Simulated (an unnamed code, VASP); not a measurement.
# C in VASP and in the unnamed code

```
C
1.0
     2.45885    0.00000    0.00000
    -1.22943    2.12940    0.00000
     0.00000    0.00000   26.07397
C
8
Cartesian
  1.2294 0.7099 7.5000
  0.0000 1.4195 7.5000
  0.0000 0.7099 11.1913
  1.2294 1.4195 11.1913
  1.2294 0.7099 14.8826
  0.0000 1.4195 14.8826
  0.0000 0.7099 18.5740
  1.2294 1.4195 18.5740
```

Alike in both runs: task relaxation of the atoms; functional PBEsol; k mesh 12 × 12 × 1; occupations gaussian, width 0.05 eV; no spin polarisation.

```csv
,VASP,unnamed code
version,VASP 6.6.1,unnamed code
potentials or method,"VASP PAW PBE potentials, release 64 (C)","scalar-relativistic, plane waves, PAW"
plane-wave cutoff (eV),520,420
valence electrons in the cell,32,32
```

```tsv
	VASP	unnamed code	unnamed code less VASP
gap on the k mesh at the Fermi level, each at its own relaxed structure (eV)	0.08	0.08	0.000
```

VASP's potentials were made for PBE, not for PBEsol. The unnamed code's warnings: xc potential rough in thin density.

Noted on VASP's run: the relaxation stopped at its first step, so nothing moved.

Run times:

- unnamed code: 27 s of wall time on 1 thread of an Intel Xeon Platinum 8375C (Ice Lake), started by `dft run input.yaml --threads 1 --pin off --max-ram 2560MiB --backend cpu --events-out ev --progress --plain --runs-dir out`.

Each run was timed once on a host shared with other jobs, which can slow it. The unnamed code's time covers its whole relaxation, of 2 steps. The unnamed code was a development build.
